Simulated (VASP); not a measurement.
The system is Al4B3P.

```
Al B P
1.0
     4.78938    0.00000    0.00000
    -2.39469    4.14772    0.00000
     0.00000    0.00000    6.52358
Al B P
4 3 1
Direct
  0.33333 0.66667 0.35289
  0.33333 0.66667 0.64711
  0.66667 0.33333 0.64711
  0.66667 0.33333 0.35289
  0.82555 0.00000 0.50000
  0.00000 0.82555 0.50000
  0.17445 0.17445 0.50000
  0.00000 0.00000 0.00000
```

The cell was generated, and may not be a known phase.

```yaml
Program: VASP 6.6.1
Task: relaxation of cell and atoms
Functional: PBE
Potentials_or_basis: VASP PAW PBE potentials, release 64 (Al, B, P)
Cutoff: 500 eV
k_mesh: 4 × 4 × 3
Occupations: gaussian, width 0.2 eV
Spin: no spin polarisation
```

At the start: pressure 18.6 GPa; volume 16.20 Å³/atom.

Problem. How do energy, volume and symmetry change on relaxing?

Solution. Over 19 steps the energy falls by 1119.8 meV/atom and the volume is 13.28 Å³/atom (-18.0 %); space group P-62m (No. 189, to 0.1 Å) before and after.

The path:
| step | energy change (eV) | largest force (eV/Å) | pressure (GPa) | volume (Å³) |
| --- | --- | --- | --- | --- |
| 1 | 0.0000 | 11.7661 | 18.59 | 129.59 |
| 2 | -2.4352 | 0.9384 | -16.61 | 166.34 |
| 3 | -3.5043 | 1.4367 | -16.48 | 161.10 |
| 4 | -4.4530 | 1.9549 | -15.81 | 156.54 |
| 5 | -7.0120 | 1.1489 | -10.77 | 142.86 |
| 6 | -6.6506 | 2.6531 | -2.94 | 136.17 |
| 7 | -7.1218 | 0.6695 | -9.26 | 141.03 |
| 8 | -7.1294 | 0.8164 | -8.55 | 140.32 |
| 9 | -7.8781 | 1.1669 | -2.60 | 125.25 |
| 10 | -7.9767 | 1.1639 | 1.50 | 118.86 |
| 11 | -8.3467 | 0.7686 | 0.59 | 115.17 |
| 12 | -8.7208 | 1.7725 | 0.71 | 105.00 |
| 13 | -8.7491 | 1.4682 | 0.22 | 107.83 |
| 14 | -8.9179 | 0.4610 | 0.47 | 105.31 |
| 15 | -8.9353 | 0.3278 | 0.25 | 105.88 |
| 16 | -8.9553 | 0.1603 | -0.02 | 106.21 |
| 17 | -8.9554 | 0.1705 | -0.04 | 106.24 |
| 18 | -8.9579 | 0.1417 | 0.34 | 106.26 |
| 19 | -8.9582 | 0.0707 | 0.25 | 106.25 |

Final structure:
```xyz
8
Lattice="4.5660 0.0000 0.0000 -2.2830 3.9543 0.0000 0.0000 0.0000 5.8848" Properties=species:S:1:pos:R:3 pbc="T T T"
Al    0.0000    2.6362    1.5970
Al    0.0000    2.6362    4.2879
Al    2.2830    1.3181    4.2879
Al    2.2830    1.3181    1.5970
B     3.5922    0.0000    2.9424
B    -1.7961    3.1109    2.9424
B     0.4869    0.8434    2.9424
P     0.0000    0.0000    0.0000
```

Caveat: the k points lie up to 0.40 Å⁻¹ apart in the final cell, too coarse for converged energies and pressures of a metal; the volume moved by over 15 % at a fixed basis, so the end points are rough; the relaxation stopped at a loose force limit of 0.08 eV/Å, so its end isn't a converged minimum.

The PBE cell relaxation behind this (8 atoms in its input) needed 6.9 min of wall time on one MPI rank of Intel Xeon 8481C. Command: `mpirun -np 1 vasp_std > vasp.out`. The host was shared, so the time is rough.
